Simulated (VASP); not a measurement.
# P: single point with BLYP

The system is P.

```
CELL_PARAMETERS angstrom
4.61004 0.00000 0.00000
-2.30502 3.99242 0.00000
0.00000 0.00000 2.48171
ATOMIC_POSITIONS crystal
P 0.00000 0.00000 0.00000
P 0.33333 0.66667 0.50000
P 0.66667 0.33333 0.50000
```

This isn't the form of P at room conditions, which is orthorhombic.

```yaml
Program: VASP 6.6.1
Task: single point
Functional: BLYP
Potentials_or_basis: VASP PAW PBE potentials, release 64 (P)
Cutoff: 520 eV
k_mesh: 9 × 9 × 14
Occupations: fermi-dirac, width 0.1 eV
Spin: no spin polarisation
```

```yaml
Pressure: 6.6 GPa
Band_gap_on_the_k_mesh: zero (an odd number of electrons rules out a gap without spin polarisation)
```

Stress tensor (GPa, compression positive):
```
6.40 0.00 0.00
0.00 6.40 0.00
0.00 0.00 7.00
```

Levels at points of the mesh, in eV from the Fermi level:
```csv
k point,band 4,band 5,band 6,band 7,band 8,band 9,band 10,band 11
"(0.00, 0.00, 0.00)",-5.39,-5.39,-5.18,-5.18,4.81,5.23,5.23,8.00
"(0.00, 0.00, 0.50)",-4.08,-3.85,-3.59,-2.03,-2.03,-0.30,-0.30,0.58
```

Wall time 22 s on 1 thread of Intel Xeon 8481C, on a shared host, peak memory 0.18 GiB.

Caveat: the cell stands under pressure; the PAW data sets were made with another functional, which shifts forces and pressure a little; an odd number of electrons without spin polarisation forces a metal; a magnetic or distorted state may lie lower.
